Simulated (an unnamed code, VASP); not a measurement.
## Two plane-wave programs on Ge

```xyz
4
Lattice="3.9198 0.0000 0.0000 -1.9599 3.3946 0.0000 0.0000 0.0000 6.2047" Properties=species:S:1:pos:R:3 pbc="T T T"
Ge    0.0000    0.0000    3.1023
Ge    0.0000    0.0000    0.0000
Ge    0.0000    2.2631    4.6535
Ge    1.9599    1.1315    1.5512
```

Alike in both runs: functional PBE; k mesh 15 × 15 × 8; occupations gaussian, width 0.1 eV; no spin polarisation.

The unnamed code relaxed the structure, and its values are those at the end. VASP's run is a single point on that final structure, the one shown.

|  | VASP | unnamed code |
| --- | --- | --- |
| version | VASP 6.6.1 | unnamed code |
| potentials or method | VASP PAW PBE potentials, release 64 (Ge_d) | scalar-relativistic, plane waves, PAW |
| plane-wave cutoff (eV) | 520 | 420 |
| valence electrons in the cell | 56 | 56 |

```csv
,VASP,unnamed code,unnamed code less VASP
gap on the k mesh at the Fermi level (eV),none,none,-
pressure (GPa),0.0,0.0,-0.01
```

A gap of «none» marks a metal or a gap that the smearing closes. With one functional, cell and mesh, what is left measures potentials, basis and numerics.
